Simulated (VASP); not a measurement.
# TiTeAs3 (Pm-3m) in VASP: further runs

The runs below take TiTeAs3 through single point, relaxation of cell and atoms, with PBE.

All numbers are computed with VASP 6.6.1; they aren't measurements. Logs are shortened: lines on timing, memory, paths and dates and some standing lists are left out, and cuts for length are marked.

### Step 1. The cell of the first run

Symmetry: Pm-3m, No. 221, cubic system. Conventional cell: a = 4.939 Å, b = 4.939 Å, c = 4.939 Å, α = 90.00°, β = 90.00°, γ = 90.00°. Within 3.3 Å of Ti (site symmetry m-3m) lie 6 As at 2.47 Å. Te (site symmetry m-3m) has 12 As at 3.49 Å and 8 Ti at 4.28 Å within 4.6 Å. Within 3.3 Å of As (site symmetry 4/mmm) lie 2 Ti at 2.47 Å.

The cell was generated, and may not be a known phase.

### Step 2. Single point, PBE

INCAR reads:

```
SYSTEM = TiTeAs3
PREC     = Accurate       ! precision mode
ENCUT    = 500            ! plane-wave cutoff, eV
EDIFF    = 1E-6           ! SCF threshold, eV
ISMEAR   = 0              ! smearing method
SIGMA    = 0.1            ! smearing width, eV
LREAL    = .False.        ! projectors in reciprocal space
LASPH    = .True.         ! aspherical terms in the spheres
NELM     = 120            ! most SCF steps
ALGO     = Normal         ! electronic algorithm
ISIF     = 2              ! what is computed and relaxed
LWAVE    = .False.        ! write WAVECAR
LCHARG   = .False.        ! write CHGCAR
GGA      = PE             ! functional
NBANDS   = 24             ! bands
GGA_COMPAT= .False.
```

KPOINTS reads:

```
regular mesh
0
Gamma
  4 4 4
  0 0 0
```

POSCAR reads:

```
TiTeAs3
1.0
    4.9386214458      0.0000000000      0.0000000000
    0.0000000000      4.9386214458      0.0000000000
    0.0000000000      0.0000000000      4.9386214458
Ti Te As
1 1 3
Direct
    0.0000000000      0.0000000000      0.0000000000
    0.5000000000      0.5000000000      0.5000000000
    0.5000000000      0.0000000000      0.0000000000
    0.0000000000      0.5000000000      0.0000000000
    0.0000000000      0.0000000000      0.5000000000
```

Potentials or basis: VASP PAW PBE potentials, release 64 (Ti_sv, Te, As).

Run with:

```bash
> cat potpaw_PBE.64/Ti_sv/POTCAR potpaw_PBE.64/Te/POTCAR potpaw_PBE.64/As/POTCAR > POTCAR
> mpirun -np 1 vasp_std > vasp.out
```

OUTCAR:

```text
SYSTEM = TiTeAs3
   PREC = Accurate
   ENCUT = 500
   EDIFF = 1E-6
   ISMEAR = 0
   LREAL = .False.
   LASPH = .True.
   NELM = 120
   ISIF = 2
   GGA = PE

 ion  position               nearest neighbor table
   1  0.000  0.000  0.000-   3 2.47   4 2.47   5 2.47   5 2.47   4 2.47   3 2.47
   2  0.500  0.500  0.500-
   3  0.500  0.000  0.000-   1 2.47   1 2.47
   4  0.000  0.500  0.000-   1 2.47   1 2.47
   5  0.000  0.000  0.500-   1 2.47   1 2.47

  LATTYP: Found a simple cubic cell.
 ALAT       =     4.9386214458

  Lattice vectors:

 A1 = (   4.9386214458,   0.0000000000,   0.0000000000)
 A2 = (   0.0000000000,   4.9386214458,   0.0000000000)
 A3 = (   0.0000000000,   0.0000000000,   4.9386214458)

Analysis of symmetry for initial positions (statically):
=====================================================================
 Subroutine PRICEL returns:
 Original cell was already a primitive cell.

 Routine SETGRP: Setting up the symmetry group for a
 simple cubic supercell.

 Subroutine GETGRP returns: Found 48 space group operations
 (whereof 48 operations were pure point group operations)
 out of a pool of 48 trial point group operations.

The static configuration has the point symmetry O_h .

Analysis of symmetry for dynamics (positions and initial velocities):
=====================================================================
 Subroutine PRICEL returns:
 Original cell was already a primitive cell.

 Routine SETGRP: Setting up the symmetry group for a
 simple cubic supercell.

 Subroutine GETGRP returns: Found 48 space group operations
 (whereof 48 operations were pure point group operations)
 out of a pool of 48 trial point group operations.

The dynamic configuration has the point symmetry O_h .

 Subroutine INISYM returns: Found 48 space group operations
 (whereof 48 operations are pure point group operations),
 and found     1 'primitive' translations

----------------------------------------------------------------------------------------

                                     Primitive cell

  volume of cell :     120.4529

  direct lattice vectors                    reciprocal lattice vectors
     4.938621446  0.000000000  0.000000000     0.202485655  0.000000000  0.000000000
     0.000000000  4.938621446  0.000000000     0.000000000  0.202485655  0.000000000
     0.000000000  0.000000000  4.938621446     0.000000000  0.000000000  0.202485655

  length of vectors
     4.938621446  4.938621446  4.938621446     0.202485655  0.202485655  0.202485655

  position of ions in fractional coordinates (direct lattice)
[... 73 lines left out ...]
   NSW    =      0    number of steps for IOM
   IBRION =     -1    ionic relax: 0-MD 1-quasi-New 2-CG
   NFREE  =      0    steps in history (QN), initial steepest desc. (CG)
   ISIF   =      2    stress and relaxation
   ISYM   =      2    0-nonsym 1-usesym 2-fastsym
   POTIM  = 0.5000    time-step for ionic-motion
   TEBEG  =    0.0;   TEEND  =   0.0 temperature during run
   PSTRESS=    0.0 pullay stress
   NELECT =      33.0000    total number of electrons
   NUPDOWN=      -1.0000    fix difference up-down
   EMIN   =  10.00;   EMAX   =-10.00  energy-range for DOS
   EFERMI =   0.00;   METHOD = LEGACY
   ISMEAR =     0;   SIGMA  =   0.10  broadening in eV -4-tet -1-fermi 0-gaus
   EFERMI_NEDOS =   21; number of points for ismear=-14 and -15
   IALGO  =     38    algorithm
   IMIX   =      4    mixing-type and parameters
     AMIX     =   0.40;   BMIX     =  1.00
     AMIX_MAG =   1.60;   BMIX_MAG =  1.00
  volume/ion in A,a.u.               =      24.09       162.57
  Fermi-wavevector in a.u.,A,eV,Ry     =   1.063262  2.009274 15.381749  1.130527
  Thomas-Fermi vector in A             =   2.198741
   LORBIT       =      0    0 simple, 1 ext, 2 COOP (PROOUT), +10 PAW based schemes
   GGA     = PE    functional components
   LHFCALC =     F    Hartree Fock is set to
   AEXX    =    0.0000 exact exchange contribution
   IVDW    =     0    specifies the selected vdW correction
   LEPSILON=     F    determine dielectric tensor
   LRPA    =     F    only Hartree local field effects (RPA)
 non-spin polarized calculation
 Gauss-broadening in eV      SIGMA  =   0.10
  energy-cutoff  :      500.00
  volume of cell :      120.45
 maximum number of plane-waves:      3112
   NGX = 19   NGY = 19   NGZ = 19

 number of electron      33.0000014 magnetization

 Free energy of the ion-electron system (eV)
  ---------------------------------------------------
  ext. energy  EPLUGINS =         0.00000000
  ---------------------------------------------------
  free energy    TOTEN  =       -23.98602715 eV

  energy without entropy =      -23.96519588  energy(sigma->0) =      -23.97561151

 E-fermi :   5.0729     XC(G=0):  -9.8557

 val. band max:        5.0728097501   @ k =   0.0000   0.0000   0.0000
 cond. band min:       5.1350178860   @ k =   0.5000   0.2500   0.2500
 fundamental gap:      0.0622081359
 Fermi energy:         5.0729387458

 k-point     1 :       0.0000    0.0000    0.0000
  band No.  band energies     occupation
      1     -51.6741      2.00000
      2     -27.9885      2.00000
      3     -27.9885      2.00000
      4     -27.9885      2.00000
      5      -7.4761      2.00000
      6      -4.7114      2.00000
[... 259 lines left out ...]
     23       8.6167      0.00000
     24      11.4674      0.00000

------------------------ aborting loop because EDIFF is reached ----------------------------------------

  FORCE on cell =-STRESS in cart. coord.  units (eV):
  Direction    XX          YY          ZZ          XY          YZ          ZX
  --------------------------------------------------------------------------------------
  -------------------------------------------------------------------------------------
  Total        0.1895481      0.1895481      0.1895481     -0.0000000      0.0000000      0.0000000
  in kB        2.5212316      2.5212316      2.5212316     -0.0000000      0.0000000      0.0000000
  external PRESSURE =       2.5212316 kB  Pullay stress =       0.0000000 kB

 VOLUME and BASIS-vectors are now :
 -----------------------------------------------------------------------------
  energy-cutoff  :      500.00
  volume of cell :      120.45
      direct lattice vectors                 reciprocal lattice vectors
     4.938621446  0.000000000  0.000000000     0.202485655  0.000000000  0.000000000
     0.000000000  4.938621446  0.000000000     0.000000000  0.202485655  0.000000000
     0.000000000  0.000000000  4.938621446     0.000000000  0.000000000  0.202485655

 POSITION                                       TOTAL-FORCE (eV/Angst)
 -----------------------------------------------------------------------------------
      0.00000      0.00000      0.00000         0.000000      0.000000      0.000000
      2.46931      2.46931      2.46931         0.000000      0.000000      0.000000
      2.46931      0.00000      0.00000         0.000000      0.000000      0.000000
      0.00000      2.46931      0.00000         0.000000      0.000000      0.000000
      0.00000      0.00000      2.46931         0.000000      0.000000      0.000000
 -----------------------------------------------------------------------------------
    total drift:                                0.000000      0.000000     -0.000000

  FREE ENERGIE OF THE ION-ELECTRON SYSTEM (eV)
  ---------------------------------------------------
  free  energy   TOTEN  =       -23.9860271457 eV

  energy  without entropy=      -23.9651958836  energy(sigma->0) =      -23.97561151
```

It took 19 s on 1 thread of Intel Xeon (Emerald Rapids), shared host; peak memory 0.22 GiB.

What came out:

* Free energy: -23.9860 eV
* Pressure: 0.3 GPa
* Band gap on the k mesh: zero (an odd number of electrons rules out a gap without spin polarisation)

Levels at points of the mesh, in eV from the Fermi level:
| k point | band 14 | band 15 | band 16 | band 17 | band 18 | band 19 | band 20 | band 21 |
| --- | --- | --- | --- | --- | --- | --- | --- | --- |
| (0.00, 0.00, 0.00) | -0.37 | 0.00 | 0.00 | 0.00 | 0.37 | 0.37 | 0.37 | 2.00 |
| (0.50, 0.00, 0.00) | -1.20 | -0.98 | -0.59 | 0.21 | 0.21 | 0.44 | 0.86 | 0.86 |
| (0.50, 0.50, 0.00) | -2.00 | -2.00 | -1.60 | -1.43 | 1.78 | 1.78 | 1.86 | 2.40 |
| (0.50, 0.50, 0.50) | -2.37 | 0.57 | 0.57 | 0.57 | 1.95 | 1.95 | 1.95 | 3.54 |

Caveat: spin-orbit coupling is left out, which moves the levels of the heavy elements; an odd number of electrons without spin polarisation forces a metal; a magnetic or distorted state may lie lower.

### Step 3. Relaxation of cell and atoms, PBE

INCAR reads:

```
PREC = Accurate ; ENCUT = 500
EDIFF = 1E-7 ; ISMEAR = 0
SIGMA = 0.1 ; LREAL = F
LASPH = T ; NELM = 120
ALGO = Normal ; ISIF = 3
LWAVE = F ; LCHARG = F
GGA = PE ; IBRION = 2
NSW = 100 ; EDIFFG = -0.01
GGA_COMPAT = F ; NELMIN = 4
```

KPOINTS reads:

```
Automatic mesh
0
Gamma
  8 8 8
```

POSCAR is that of step 2.

Potentials or basis: VASP PAW PBE potentials, release 64 (Ti_sv, Te, As).

Run with:

```bash
> cat potpaw_PBE.64/Ti_sv/POTCAR potpaw_PBE.64/Te/POTCAR potpaw_PBE.64/As/POTCAR > POTCAR
> mpirun -np 1 vasp_std > vasp.out
```

Wall time 2.6 min (1 thread of Intel Xeon 8481C, shared host); peak memory 0.28 GiB.

Results (log left out):

```
Free energy                           : -24.0356 eV
Relaxed volume                        : 23.97 Å³/atom
Relaxed cell                          : a = 4.931 Å, b = 4.931 Å, c = 4.931 Å, α = 90.00°, β = 90.00°, γ = 90.00°
Space group after relaxing (to 0.1 Å) : Pm-3m (No. 221)
Energy gained by relaxing             : 0.1 meV/atom
Ionic steps                           : 3
Pressure after relaxing               : 0.0 GPa
Band gap on the k mesh                : zero (an odd number of electrons rules out a gap without spin polarisation)
```

The path:
| step | energy change (eV) | largest force (eV/Å) | pressure (GPa) | volume (Å³) |
| --- | --- | --- | --- | --- |
| 1 | 0.0000 | 0.0000 | -0.33 | 120.45 |
| 2 | -0.0005 | 0.0000 | 0.15 | 119.60 |
| 3 | -0.0006 | 0.0000 | 0.00 | 119.86 |

Final structure:
```
Ti Te As
1.0
     4.93057    0.00000    0.00000
     0.00000    4.93057    0.00000
     0.00000    0.00000    4.93057
Ti Te As
1 1 3
Direct
  0.00000 0.00000 0.00000
  0.50000 0.50000 0.50000
  0.50000 0.00000 0.00000
  0.00000 0.50000 0.00000
  0.00000 0.00000 0.50000
```

Levels at points of the mesh, in eV from the Fermi level:
```tsv
k point	band 14	band 15	band 16	band 17	band 18	band 19	band 20
(0.00, 0.00, 0.00)	-0.38	0.00	0.00	0.00	0.41	0.41	0.41
(0.50, 0.00, 0.00)	-1.24	-0.99	-0.59	0.21	0.21	0.48	0.87
(0.50, 0.50, 0.00)	-2.00	-2.00	-1.59	-1.48	1.78	1.78	1.87
(0.50, 0.50, 0.50)	-2.35	0.57	0.57	0.57	1.97	1.97	1.97
```

Caveat: spin-orbit coupling is left out, which moves the levels of the heavy elements; an odd number of electrons without spin polarisation forces a metal; a magnetic or distorted state may lie lower.

The gap in the log of VASP goes by the Fermi energy; the results here count the filled bands.